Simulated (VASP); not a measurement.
# Ge (C2/m) in VASP: single point with PBEsol

Aim: the single point of Ge with PBEsol.

Program: VASP 6.6.1. These are calculated values, not measurements. Logs are shortened: lines on timing, memory, paths and dates and some standing lists are left out, and cuts for length are marked.

## 1. The cell of the first run

It takes space group C2/m (No. 12, monoclinic). The conventional cell has a = 6.951 Å, b = 4.013 Å, c = 4.013 Å, α = 90.00°, β = 125.26°, γ = 90.00°. Within 3.2 Å of Ge (site symmetry m) lie 4 Ge at 2.39 to 2.52 Å.

## 2. Single point, PBEsol (atoms displaced along several vibrational modes)

Contents of INCAR:

```
  ALGO = Normal
  EDIFF = 1E-6
  ENCUT = 520
  GGA = PS
  ISIF = 2
  ISMEAR = 0
  LASPH = T
  LCHARG = T
  LELF = T
  LREAL = F
  LVHAR = T
  LWAVE = F
  NBANDS = 21
  NELM = 80
  PREC = Accurate
  SIGMA = 0.15
```

Contents of KPOINTS:

```
k-points
0
Gamma
  14 14 14
```

Contents of POSCAR:

```
Ge
1.0
    0.0000000000      2.8378616879      2.8378616879
    2.8378616879      0.0000000000      2.8378616879
    2.8378616879      2.8378616879      0.0000000000
Ge
2
Direct
    0.5000000000      0.5000000000      0.4901334163
    0.7500000000      0.7500000000      0.7598665837
```

Potentials or basis: VASP PAW PBE potentials, release 64 (Ge_d).

Command:

```bash
$ cat potpaw_PBE.64/Ge_d/POTCAR > POTCAR
$ mpirun -np 1 vasp_std > vasp.out
```

OUTCAR:

```text
EDIFF = 1E-6
   ENCUT = 520
   GGA = PS
   ISIF = 2
   ISMEAR = 0
   LASPH = T
   LREAL = F
   NELM = 80
   PREC = Accurate

 ion  position               nearest neighbor table
   1  0.500  0.500  0.490-   2 2.39   2 2.46   2 2.46   2 2.52
   2  0.750  0.750  0.760-   1 2.39   1 2.46   1 2.46   1 2.52

  LATTYP: Found a face centered cubic cell.
 ALAT       =     5.6757233758

  Lattice vectors:

 A1 = (   0.0000000000,   2.8378616879,   2.8378616879)
 A2 = (   2.8378616879,   0.0000000000,   2.8378616879)
 A3 = (   2.8378616879,   2.8378616879,   0.0000000000)

Analysis of symmetry for initial positions (statically):
=====================================================================
 Subroutine PRICEL returns:
 Original cell was already a primitive cell.

 Routine SETGRP: Setting up the symmetry group for a
 face centered cubic supercell.

 Subroutine GETGRP returns: Found  4 space group operations
 (whereof  2 operations were pure point group operations)
 out of a pool of 48 trial point group operations.

The static configuration has the point symmetry C_1h.
 The point group associated with its full space group is C_2h.

Analysis of symmetry for dynamics (positions and initial velocities):
=====================================================================
 Subroutine PRICEL returns:
 Original cell was already a primitive cell.

 Routine SETGRP: Setting up the symmetry group for a
 face centered cubic supercell.

 Subroutine GETGRP returns: Found  4 space group operations
 (whereof  2 operations were pure point group operations)
 out of a pool of 48 trial point group operations.

The dynamic configuration has the point symmetry C_1h.
 The point group associated with its full space group is C_2h.

 Subroutine INISYM returns: Found  4 space group operations
 (whereof  2 operations are pure point group operations),
 and found     1 'primitive' translations

----------------------------------------------------------------------------------------

                                     Primitive cell

  volume of cell :      45.7092

  direct lattice vectors                    reciprocal lattice vectors
     0.000000000  2.837861688  2.837861688    -0.176188995  0.176188995  0.176188995
     2.837861688  0.000000000  2.837861688     0.176188995 -0.176188995  0.176188995
     2.837861688  2.837861688  0.000000000     0.176188995  0.176188995 -0.176188995

  length of vectors
     4.013342487  4.013342487  4.013342487     0.305168292  0.305168292  0.305168292

  position of ions in fractional coordinates (direct lattice)
     0.500000000  0.500000000  0.490133416
     0.750000000  0.750000000  0.759866584

  ion indices of the primitive-cell ions
   primitive index   ion index
                 1           1
                 2           2

----------------------------------------------------------------------------------------

 KPOINTS: k-points

Automatic generation of k-mesh.
 Grid dimensions read from file:
 generate k-points for:   14   14   14

 Generating k-lattice:

  Cartesian coordinates                     Fractional coordinates (reciprocal lattice)
    -0.012584928  0.012584928  0.012584928     0.071428571  0.000000000  0.000000000
     0.012584928 -0.012584928  0.012584928     0.000000000  0.071428571  0.000000000
     0.012584928  0.012584928 -0.012584928     0.000000000  0.000000000  0.071428571

  Length of vectors
     0.021797735  0.021797735  0.021797735

  Shift w.r.t. Gamma in fractional coordinates (k-lattice)
     0.000000000  0.000000000  0.000000000

 Subroutine IBZKPT returns following result:
 ===========================================

 Found    744 irreducible k-points:

 Following reciprocal coordinates:
            Coordinates               Weight
  0.000000  0.000000  0.000000      1.000000
  0.071429  0.000000  0.000000      4.000000
  0.000000  0.000000  0.071429      2.000000
  0.071429  0.071429  0.071429      2.000000
  0.142857  0.000000  0.000000      4.000000
  0.000000  0.000000  0.142857      2.000000
[... 16 lines left out ...]
  0.071429  0.071429  0.000000      2.000000
  0.000000  0.071429  0.071429      4.000000
 [... further k-points ...]
   k-points           NKPTS =    744   k-points in BZ     NKDIM =    744   number of bands    NBANDS=     21
   number of dos      NEDOS =    301   number of ions     NIONS =      2
   total plane-waves  NPLWV =  27000
   dimension x,y,z NGX =    30 NGY =   30 NGZ =   30
   dimension x,y,z NGXF=    60 NGYF=   60 NGZF=   60
   ions per type =               2
   NGX,Y,Z   is equivalent  to a cutoff of  12.43, 12.43, 12.43 a.u.
   NGXF,Y,Z  is equivalent  to a cutoff of  24.85, 24.85, 24.85 a.u.
 SYSTEM =  unknown system
   PREC   = accura    normal or accurate (medium, high low for compatibility)
   ISTART =      0    job   : 0-new  1-cont  2-samecut
   ICHARG =      2    charge: 1-file 2-atom 10-const
   ISPIN  =      1    spin polarized calculation?
   LNONCOLLINEAR =      F non collinear calculations
   LSORBIT =      F    spin-orbit coupling
   LASPH  =      T    aspherical Exc in radial PAW
   ENCUT  =  520.0 eV  38.22 Ry    6.18 a.u.   7.46  7.46  7.46*2*pi/ulx,y,z
   NELM   =     80;   NELMIN=  2; NELMDL= -5     # of ELM steps
   EDIFF  = 0.1E-05   stopping-criterion for ELM
   LREAL  =      F    real-space projection
   EDIFFG = 0.1E-04   stopping-criterion for IOM
   NSW    =      0    number of steps for IOM
   IBRION =     -1    ionic relax: 0-MD 1-quasi-New 2-CG
   NFREE  =      0    steps in history (QN), initial steepest desc. (CG)
   ISIF   =      2    stress and relaxation
   ISYM   =      2    0-nonsym 1-usesym 2-fastsym
   POTIM  = 0.5000    time-step for ionic-motion
   TEBEG  =    0.0;   TEEND  =   0.0 temperature during run
   PSTRESS=    0.0 pullay stress
   NELECT =      28.0000    total number of electrons
   NUPDOWN=      -1.0000    fix difference up-down
   EMIN   =  10.00;   EMAX   =-10.00  energy-range for DOS
   EFERMI =   0.00;   METHOD = LEGACY
   ISMEAR =     0;   SIGMA  =   0.15  broadening in eV -4-tet -1-fermi 0-gaus
   EFERMI_NEDOS =   21; number of points for ismear=-14 and -15
   IALGO  =     38    algorithm
   IMIX   =      4    mixing-type and parameters
     AMIX     =   0.40;   BMIX     =  1.00
     AMIX_MAG =   1.60;   BMIX_MAG =  1.00
  volume/ion in A,a.u.               =      22.85       154.23
  Fermi-wavevector in a.u.,A,eV,Ry     =   1.390357  2.627393 26.301316  1.933092
  Thomas-Fermi vector in A             =   2.514300
   LORBIT       =      0    0 simple, 1 ext, 2 COOP (PROOUT), +10 PAW based schemes
   GGA     = PS    functional components
   LHFCALC =     F    Hartree Fock is set to
   AEXX    =    0.0000 exact exchange contribution
   IVDW    =     0    specifies the selected vdW correction
   LEPSILON=     F    determine dielectric tensor
   LRPA    =     F    only Hartree local field effects (RPA)
 non-spin polarized calculation
 Gauss-broadening in eV      SIGMA  =   0.15
  energy-cutoff  :      520.00
  volume of cell :       45.71
 maximum number of plane-waves:      1248
 NGX is ok and might be reduce to    30

 number of electron      28.0000005 magnetization

 Free energy of the ion-electron system (eV)
  ---------------------------------------------------
  ext. energy  EPLUGINS =         0.00000000
  ---------------------------------------------------
  free energy    TOTEN  =        -9.84106213 eV

  energy without entropy =       -9.84028397  energy(sigma->0) =       -9.84067305

 E-fermi :   4.8863     XC(G=0): -10.0853

 val. band max:        4.8593991543   @ k =   0.3571   0.3571   0.3571
 cond. band min:       4.8990655098   @ k =   0.4286   0.0000   0.0000
 fundamental gap:      0.0396663556
 Fermi energy:         4.8863155163

 k-point     1 :       0.0000    0.0000    0.0000
  band No.  band energies     occupation
      1     -20.0075      2.00000
      2     -19.9848      2.00000
      3     -19.9724      2.00000
      4     -19.9527      2.00000
      5     -19.9514      2.00000
      6     -19.7529      2.00000
[... 13 lines left out ...]
     20      14.2236      0.00000
     21      14.2310      0.00000

 k-point     2 :       0.0714    0.0000    0.0000
  band No.  band energies     occupation
      1     -20.0101      2.00000
      2     -19.9858      2.00000
      3     -19.9748      2.00000
      4     -19.9484      2.00000
      5     -19.9469      2.00000
      6     -19.7554      2.00000
[... 13 lines left out ...]
     20      13.7211      0.00000
     21      13.7570      0.00000

 k-point     3 :       0.0000    0.0000    0.0714
  band No.  band energies     occupation
      1     -20.0078      2.00000
      2     -19.9900      2.00000
      3     -19.9784      2.00000
      4     -19.9452      2.00000
      5     -19.9451      2.00000
      6     -19.7577      2.00000
[... 13 lines left out ...]
     20      13.6910      0.00000
     21      13.7182      0.00000

 k-point     4 :       0.0714    0.0714    0.0714
  band No.  band energies     occupation
      1     -20.0091      2.00000
      2     -19.9869      2.00000
      3     -19.9709      2.00000
      4     -19.9499      2.00000
      5     -19.9482      2.00000
      6     -19.7545      2.00000
[... 13 lines left out ...]
     20      13.7647      0.00000
     21      13.7775      0.00000

 k-point     5 :       0.1429    0.0000    0.0000
  band No.  band energies     occupation
      1     -20.0157      2.00000
      2     -19.9892      2.00000
      3     -19.9765      2.00000
      4     -19.9397      2.00000
      5     -19.9371      2.00000
      6     -19.7620      2.00000
[... 13 lines left out ...]
     20      13.1757      0.00000
     21      13.1992      0.00000
[... 382 lines left out ...]
     20      15.6556      0.00000
     21      15.8725      0.00000

 k-point    22 :       0.5000    0.5000    0.5000
  band No.  band energies     occupation
      1     -20.0231      2.00000
      2     -19.9999      2.00000
      3     -19.9374      2.00000
      4     -19.9165      2.00000
      5     -19.9160      2.00000
      6     -19.7956      2.00000
[... 13 lines left out ...]
     20      15.4499      0.00000
     21      15.9141      0.00000

 k-point    23 :       0.0714    0.0714    0.0000
  band No.  band energies     occupation
      1     -20.0101      2.00000
      2     -19.9875      2.00000
      3     -19.9768      2.00000
      4     -19.9478      2.00000
      5     -19.9426      2.00000
      6     -19.7629      2.00000
[... 13 lines left out ...]
     20      13.0798      0.00000
     21      14.3164      0.00000

 k-point    24 :       0.0000    0.0714    0.0714
  band No.  band energies     occupation
      1     -20.0097      2.00000
      2     -19.9879      2.00000
      3     -19.9753      2.00000
      4     -19.9491      2.00000
      5     -19.9428      2.00000
      6     -19.7607      2.00000
[... 13 lines left out ...]
     20      13.0873      0.00000
     21      14.3112      0.00000

 [... further k-points ...]
[... 5 lines left out ...]
  --------------------------------------------------------------------------------------
  -------------------------------------------------------------------------------------
  Total       -0.0604300     -0.0604300     -0.0296662      0.0590516     -0.4740801     -0.4740802
  in kB       -2.1181652     -2.1181652     -1.0398455      2.0698500    -16.6172310    -16.6172330
  external PRESSURE =      -1.7587253 kB  Pullay stress =       0.0000000 kB

 VOLUME and BASIS-vectors are now :
 -----------------------------------------------------------------------------
  energy-cutoff  :      520.00
  volume of cell :       45.71
      direct lattice vectors                 reciprocal lattice vectors
     0.000000000  2.837861688  2.837861688    -0.176188995  0.176188995  0.176188995
     2.837861688  0.000000000  2.837861688     0.176188995 -0.176188995  0.176188995
     2.837861688  2.837861688  0.000000000     0.176188995  0.176188995 -0.176188995

 POSITION                                       TOTAL-FORCE (eV/Angst)
 -----------------------------------------------------------------------------------
      2.80986      2.80986      2.83786         0.602504      0.602504     -0.092710
      4.28479      4.28479      4.25679        -0.602504     -0.602504      0.092710
 -----------------------------------------------------------------------------------
    total drift:                                0.000000     -0.000000      0.000000

  FREE ENERGIE OF THE ION-ELECTRON SYSTEM (eV)
  ---------------------------------------------------
  free  energy   TOTEN  =        -9.8410621330 eV

  energy  without entropy=       -9.8402839695  energy(sigma->0) =       -9.84067305
```

It took 3.6 min on 1 thread of Intel Xeon 6975P-C (Granite Rapids), shared host; peak memory 0.61 GiB.

Results:

- Free energy: -9.8411 eV
- Pressure: -0.2 GPa
- Largest force: 0.857 eV/Å
- Band gap on the k mesh: zero (bands 14 and 15 overlap by 0.26 eV)

Forces in eV/Å, atoms in the order of the input:
```
Ge   0.603  0.603 -0.093
Ge  -0.603 -0.603  0.093
```

Caveat: the cell differs from its parent crystal (atoms displaced along several vibrational modes); semilocal functionals underestimate gaps, and a narrow one can read as zero; the PAW data sets were made with another functional, which shifts forces and pressure a little.

The gap in the log of VASP goes by the Fermi energy; the results here count the filled bands.